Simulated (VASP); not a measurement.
# TiTe in VASP: a series of runs

Aim: see how the results for TiTe move with the level of theory and the settings. Levels: PBE, r2SCAN+U. Tasks: single point.

Everything below comes from runs of VASP 6.6.1. Logs are shortened: lines on timing, memory, paths and dates and some standing lists are left out, and cuts for length are marked.

### 1 The cell of the first run

The structure is cubic, space group F-43m (No. 216). The conventional cell has a = 6.621 Å, b = 6.621 Å, c = 6.621 Å, α = 90.00°, β = 90.00°, γ = 90.00°. Ti (site symmetry -43m) has 4 Te at 2.87 Å within 3.8 Å. Te (site symmetry -43m) has 4 Ti at 2.87 Å within 3.8 Å.

### 2 Single point, PBE, collinear spin, zero start

Contents of INCAR:

```
SYSTEM = TiTe
PREC = Accurate
ENCUT = 500
EDIFF = 1E-6
ISMEAR = 0
SIGMA = 0.05
LREAL = .False.
LASPH = .True.
NELM = 200
ALGO = Normal
ISIF = 2
LWAVE = .False.
LCHARG = .False.
ISPIN = 2
MAGMOM = 0.01 0
LORBIT = 11
NUPDOWN = 0.0
LMAXMIX = 4
GGA = PE
NBANDS = 20
GGA_COMPAT = .False.
```

Contents of KPOINTS:

```
Automatic mesh
0
Gamma
  5 5 5
  0 0 0
```

Contents of POSCAR:

```
TiTe
1.0
    0.0000000000      3.3105989600      3.3105989600
    3.3105989600      0.0000000000      3.3105989600
    3.3105989600      3.3105989600      0.0000000000
Ti Te
1 1
Direct
    0.0000000000      0.0000000000      0.0000000000
    0.2500000000      0.2500000000      0.2500000000
```

Potentials or basis: VASP PAW PBE potentials, release 64 (Ti_sv, Te).

Started as:

```
cat potpaw_PBE.64/Ti_sv/POTCAR potpaw_PBE.64/Te/POTCAR > POTCAR
mpirun -np 1 vasp_std > vasp.out
```

OUTCAR:

```text
SYSTEM = TiTe
   PREC = Accurate
   ENCUT = 500
   EDIFF = 1E-6
   ISMEAR = 0
   LREAL = .False.
   LASPH = .True.
   NELM = 200
   ISIF = 2
   ISPIN = 2
   LORBIT = 11
   NUPDOWN = 0.0
   GGA = PE

 ion  position               nearest neighbor table
   1  0.000  0.000  0.000-   2 2.87   2 2.87   2 2.87   2 2.87
   2  0.250  0.250  0.250-   1 2.87   1 2.87   1 2.87   1 2.87

  LATTYP: Found a face centered cubic cell.
 ALAT       =     6.6211979200

  Lattice vectors:

 A1 = (   0.0000000000,   3.3105989600,   3.3105989600)
 A2 = (   3.3105989600,   0.0000000000,   3.3105989600)
 A3 = (   3.3105989600,   3.3105989600,   0.0000000000)

Analysis of symmetry for initial positions (statically):
=====================================================================
 Subroutine PRICEL returns:
 Original cell was already a primitive cell.

 Routine SETGRP: Setting up the symmetry group for a
 face centered cubic supercell.

 Subroutine GETGRP returns: Found 24 space group operations
 (whereof 24 operations were pure point group operations)
 out of a pool of 48 trial point group operations.

The static configuration has the point symmetry T_d .

Analysis of symmetry for dynamics (positions and initial velocities):
=====================================================================
 Subroutine PRICEL returns:
 Original cell was already a primitive cell.

 Routine SETGRP: Setting up the symmetry group for a
 face centered cubic supercell.

 Subroutine GETGRP returns: Found 24 space group operations
 (whereof 24 operations were pure point group operations)
 out of a pool of 48 trial point group operations.

The dynamic configuration has the point symmetry T_d .

Analysis of structural, dynamic, and magnetic symmetry:
=====================================================================
 Subroutine PRICEL returns:
 Original cell was already a primitive cell.

 Routine SETGRP: Setting up the symmetry group for a
 face centered cubic supercell.

 Subroutine GETGRP returns: Found 24 space group operations
 (whereof 24 operations were pure point group operations)
 out of a pool of 48 trial point group operations.

The overall configuration has the point symmetry T_d .

 Subroutine INISYM returns: Found 24 space group operations
 (whereof 24 operations are pure point group operations),
 and found     1 'primitive' translations

----------------------------------------------------------------------------------------

[... 101 lines left out ...]
   LORBIT       =     11    0 simple, 1 ext, 2 COOP (PROOUT), +10 PAW based schemes
   GGA     = PE    functional components
   LHFCALC =     F    Hartree Fock is set to
   AEXX    =    0.0000 exact exchange contribution
   IVDW    =     0    specifies the selected vdW correction
   LEPSILON=     F    determine dielectric tensor
   LRPA    =     F    only Hartree local field effects (RPA)
 spin polarized calculation
 Gauss-broadening in eV      SIGMA  =   0.05
  energy-cutoff  :      500.00
  volume of cell :       72.57
 maximum number of plane-waves:      1862
 NGX is ok and might be reduce to    36
   NGX = 17   NGY = 17   NGZ = 17

 number of electron      17.9999997 magnetization       0.0000188

 number of electron      17.9999997 magnetization      -0.0000052

 Free energy of the ion-electron system (eV)
  ---------------------------------------------------
  ext. energy  EPLUGINS =         0.00000000
  ---------------------------------------------------
  free energy    TOTEN  =       -10.82094752 eV

  energy without entropy =      -10.81440812  energy(sigma->0) =      -10.81767782

 E-fermi :   4.2680     XC(G=0):  -8.2903

 val. band max:        4.2487045584   @ k =  -0.4000   0.4000   0.2000
 cond. band min:       4.3285368754   @ k =   0.2000   0.0000   0.0000
 fundamental gap:      0.0798323170
 Fermi energy:         4.2680172246

 spin component 1

 k-point     1 :       0.0000    0.0000    0.0000
  band No.  band energies     occupation
      1     -53.5543      1.00000
      2     -29.8240      1.00000
      3     -29.8240      1.00000
      4     -29.8240      1.00000
      5      -7.6097      1.00000
      6       1.3243      1.00000
[... 206 lines left out ...]
      6       0.2048      1.00000
[... 12 lines left out ...]
     19      13.6234      0.00000
     20      14.9899      0.00000
 Fermi energy:         4.2680189856

 spin component 2

 k-point     1 :       0.0000    0.0000    0.0000
  band No.  band energies     occupation
      1     -53.5543      1.00000
      2     -29.8241      1.00000
      3     -29.8241      1.00000
      4     -29.8241      1.00000
      5      -7.6097      1.00000
      6       1.3243      1.00000
[... 219 lines left out ...]
     19      13.6234      0.00000
     20      14.9899      0.00000

------------------------ aborting loop because EDIFF is reached ----------------------------------------

  FORCE on cell =-STRESS in cart. coord.  units (eV):
  Direction    XX          YY          ZZ          XY          YZ          ZX
  --------------------------------------------------------------------------------------
  -------------------------------------------------------------------------------------
  Total       -2.8752697     -2.8752697     -2.8752697      0.0000000     -0.0000000     -0.0000000
  in kB      -63.4803706    -63.4803706    -63.4803706      0.0000000     -0.0000000     -0.0000000
  external PRESSURE =     -63.4803706 kB  Pullay stress =       0.0000000 kB

 VOLUME and BASIS-vectors are now :
 -----------------------------------------------------------------------------
  energy-cutoff  :      500.00
  volume of cell :       72.57
      direct lattice vectors                 reciprocal lattice vectors
     0.000000000  3.310598960  3.310598960    -0.151030072  0.151030072  0.151030072
     3.310598960  0.000000000  3.310598960     0.151030072 -0.151030072  0.151030072
     3.310598960  3.310598960  0.000000000     0.151030072  0.151030072 -0.151030072

 POSITION                                       TOTAL-FORCE (eV/Angst)
 -----------------------------------------------------------------------------------
      0.00000      0.00000      0.00000        -0.000000     -0.000000     -0.000000
      1.65530      1.65530      1.65530         0.000000      0.000000      0.000000
 -----------------------------------------------------------------------------------
    total drift:                                0.000000      0.000000      0.000000

  FREE ENERGIE OF THE ION-ELECTRON SYSTEM (eV)
  ---------------------------------------------------
  free  energy   TOTEN  =       -10.8209475151 eV

  energy  without entropy=      -10.8144081234  energy(sigma->0) =      -10.81767782

 total charge

# of ion       s       p       d       tot
------------------------------------------
    1        2.138   6.029   1.899  10.066
    2        1.335   2.056   0.038   3.429
--------------------------------------------------
tot          3.473   8.086   1.936  13.495

 magnetization (x)

# of ion       s       p       d       tot
------------------------------------------
    1        0.000   0.000   0.000   0.000
    2        0.000  -0.000   0.000  -0.000
--------------------------------------------------
tot          0.000  -0.000   0.000   0.000
```

It took 34 s on 1 thread of Intel Xeon (Emerald Rapids), shared host; peak memory 0.24 GiB.

Results:

* Free energy: -10.8209 eV
* Pressure: -6.3 GPa
* Net moment: 0.00 μB per cell
* Valence electrons inside the program's atomic spheres: Ti 10.07; Te 3.43

Caveat: the cell stands under tension; spin-orbit coupling is left out, which moves the levels of the heavy elements; the total moment is fixed, so each spin has its own Fermi level.

### 3 Single point, PBE

Contents of INCAR:

```
ALGO     = Normal         # electronic algorithm
EDIFF    = 1E-6           # SCF threshold, eV
ENCUT    = 500            # plane-wave cutoff, eV
GGA      = PE             # functional
GGA_COMPAT= F            
ISIF     = 2              # what is computed and relaxed
ISMEAR   = -1             # smearing method
LASPH    = T              # aspherical terms in the spheres
LCHARG   = F              # write CHGCAR
LREAL    = F              # projectors in reciprocal space
LWAVE    = F              # write WAVECAR
NBANDS   = 16             # bands
NELM     = 120            # most SCF steps
PREC     = Accurate       # precision mode
SIGMA    = 0.05           # smearing width, eV
```

Contents of KPOINTS:

```
k-points
0
Gamma
  6 6 6
```

Contents of POSCAR:

```
TiTe
1.0
    0.0331059896      3.3105989600      3.3105989600
    3.3105989600      0.0331059896      3.3105989600
    3.3437049496      3.3437049496      0.0000000000
Ti Te
1 1
Direct
    0.0000000000      0.0000000000      0.0000000000
    0.2500000000      0.2500000000      0.2500000000
```

Potentials or basis: VASP PAW PBE potentials, release 64 (Ti_sv, Te).

Started as:

```
cat potpaw_PBE.64/Ti_sv/POTCAR potpaw_PBE.64/Te/POTCAR > POTCAR
mpirun -np 1 vasp_std > vasp.out
```

OUTCAR:

```text
EDIFF = 1E-6
   ENCUT = 500
   GGA = PE
   ISIF = 2
   ISMEAR = -1
   LASPH = T
   LREAL = F
   NELM = 120
   PREC = Accurate

 ion  position               nearest neighbor table
   1  0.000  0.000  0.000-   2 2.85   2 2.85   2 2.89   2 2.89
   2  0.250  0.250  0.250-   1 2.85   1 2.85   1 2.89   1 2.89

  LATTYP: Found a body centered orthorhombic cell.
 ALAT       =     4.6350750093
 B/A-ratio  =     1.0202020202
 C/A-ratio  =     1.4284985479

  Lattice vectors:
[... 641 lines left out ...]

 [... further k-points ...]

------------------------ aborting loop because EDIFF is reached ----------------------------------------

  FORCE on cell =-STRESS in cart. coord.  units (eV):
  Direction    XX          YY          ZZ          XY          YZ          ZX
  --------------------------------------------------------------------------------------
  -------------------------------------------------------------------------------------
  Total       -2.7966247     -2.7966247     -2.7921456     -0.1751147      0.0000000      0.0000000
  in kB      -61.7502167    -61.7502167    -61.6513168     -3.8665790      0.0000000      0.0000000
  external PRESSURE =     -61.7172500 kB  Pullay stress =       0.0000000 kB

 VOLUME and BASIS-vectors are now :
 -----------------------------------------------------------------------------
  energy-cutoff  :      500.00
  volume of cell :       72.56
      direct lattice vectors                 reciprocal lattice vectors
     0.033105990  3.310598960  3.310598960    -0.152555628  0.152555628  0.151030072
     3.310598960  0.033105990  3.310598960     0.152555628 -0.152555628  0.151030072
     3.343704950  3.343704950  0.000000000     0.149534725  0.149534725 -0.151030072

 POSITION                                       TOTAL-FORCE (eV/Angst)
 -----------------------------------------------------------------------------------
      0.00000      0.00000      0.00000        -0.000000     -0.000000      0.097473
      1.67185      1.67185      1.65530         0.000000      0.000000     -0.097473
 -----------------------------------------------------------------------------------
    total drift:                                0.000000      0.000000      0.000337

  FREE ENERGIE OF THE ION-ELECTRON SYSTEM (eV)
  ---------------------------------------------------
  free  energy   TOTEN  =       -10.8247811185 eV

  energy  without entropy=      -10.7614001241  energy(sigma->0) =      -10.79309062
```

OSZICAR:

```text
N       E                     dE             d eps       ncg     rms          rms(c)
DAV:   1     0.123801439544E+03    0.12380E+03   -0.80403E+03  1472   0.993E+02
DAV:   2    -0.284546353762E+01   -0.12665E+03   -0.12327E+03  1616   0.269E+02
DAV:   3    -0.121317848362E+02   -0.92863E+01   -0.91799E+01  2512   0.727E+01
DAV:   4    -0.123447371113E+02   -0.21295E+00   -0.21245E+00  1720   0.107E+01
DAV:   5    -0.123541849003E+02   -0.94478E-02   -0.94467E-02  2384   0.198E+00    0.766E+00
DAV:   6    -0.111781509323E+02    0.11760E+01   -0.15131E+01  1840   0.271E+01    0.484E+00
DAV:   7    -0.108329174720E+02    0.34523E+00   -0.21065E+00  1624   0.136E+01    0.195E+00
DAV:   8    -0.108382008897E+02   -0.52834E-02   -0.18200E-01  1952   0.311E+00    0.784E-01
DAV:   9    -0.108248375214E+02    0.13363E-01   -0.44022E-02  1696   0.189E+00    0.235E-01
DAV:  10    -0.108247608982E+02    0.76623E-04   -0.21568E-03  1928   0.277E-01    0.184E-01
DAV:  11    -0.108247984589E+02   -0.37561E-04   -0.82177E-05  1840   0.829E-02    0.946E-02
DAV:  12    -0.108247792343E+02    0.19225E-04   -0.16617E-04  1944   0.909E-02    0.856E-03
DAV:  13    -0.108247811476E+02   -0.19134E-05   -0.68795E-06  1880   0.183E-02    0.750E-03
DAV:  14    -0.108247811185E+02    0.29125E-07   -0.11433E-06  1832   0.652E-03
   1 F= -.10824781E+02 E0= -.10793091E+02  d E =-.633810E-01
```

stdout:

```text
POSCAR found type information on POSCAR TiTe
 POSCAR found :  2 types and       2 ions
 scaLAPACK will be used
 LDA part: xc-table for (Slater+PW92), standard interpolation
 POSCAR, INCAR and KPOINTS ok, starting setup
 FFT: planning ... GRIDC
 FFT: planning ... GRID_SOFT
 FFT: planning ... GRID
 WAVECAR not read
 entering main loop
```

Run time: 51 s. Hardware: 1 thread of Intel Xeon (Emerald Rapids), shared host; peak memory 0.23 GiB.

Results:

```yaml
Free_energy: -10.8248 eV
Pressure: -6.2 GPa
Largest_force: 0.097 eV/Å
Band_gap_on_the_k_mesh: zero (bands 9 and 10 overlap by 0.17 eV)
```

Forces in eV/Å, atoms in the order of the input:
```
Ti   0.000  0.000  0.097
Te   0.000  0.000 -0.097
```

Caveat: the cell stands under tension; spin-orbit coupling is left out, which moves the levels of the heavy elements.

### 4 Single point, PBE

Edit INCAR of step 3 so:

```diff
@@ -8,4 +8,6 @@
 LASPH    = T              # aspherical terms in the spheres
-LCHARG   = F              # write CHGCAR
+LCHARG   = T              # write CHGCAR
+LELF     = T              # ELF
 LREAL    = F              # projectors in reciprocal space
+LVHAR    = T            
 LWAVE    = F              # write WAVECAR
```

KPOINTS is that of step 3.

Contents of POSCAR:

```
TiTe
1.0
   -0.0331059896      3.3105989600      3.3105989600
    3.3105989600     -0.0331059896      3.3105989600
    3.2774929704      3.2774929704      0.0000000000
Ti Te
1 1
Direct
    0.0000000000      0.0000000000      0.0000000000
    0.2500000000      0.2500000000      0.2500000000
```

Started as:

```
cat potpaw_PBE.64/Ti_sv/POTCAR potpaw_PBE.64/Te/POTCAR > POTCAR
mpirun -np 1 vasp_std > vasp.out
```

It took 56 s on 1 thread of Intel Xeon (Emerald Rapids), shared host; peak memory 0.23 GiB.

It converged, with:

| Property | Result |
| --- | --- |
| Free energy | -10.8248 eV |
| Pressure | -6.2 GPa |
| Largest force | 0.097 eV/Å |
| Band gap on the k mesh | zero (bands 9 and 10 overlap by 0.17 eV) |

Forces on the atoms (eV/Å):
```
Ti   0.000  0.000 -0.097
Te   0.000  0.000  0.097
```

Stress tensor (GPa, compression positive):
```
-6.17  0.39  0.00
 0.39 -6.17  0.00
 0.00  0.00 -6.16
```

Levels at points of the mesh, in eV from the Fermi level:
```
           k point  band 6  band 7  band 8  band 9  band 10  band 11  band 12  band 13
(0.00, 0.00, 0.00)   -2.97   -2.96   -2.94    0.09     0.09     0.91     2.20     2.22
(0.50, 0.00, 0.00)   -4.48   -2.89   -2.88    0.15     0.17     0.18     1.23     1.27
(0.50, 0.50, 0.00)   -4.45   -2.99   -2.92   -0.49     0.07     0.35     0.49     0.55
(0.00, 0.00, 0.50)   -4.47   -2.90   -2.89    0.14     0.17     0.19     1.18     1.22
(0.50, 0.00, 0.50)   -4.45   -2.96   -2.96   -0.49     0.07     0.35     0.52     0.52
```

Caveat: the cell stands under tension; spin-orbit coupling is left out, which moves the levels of the heavy elements.

[end of part 1 of 2]

The gap in the log of VASP goes by the Fermi energy; the results here count the filled bands.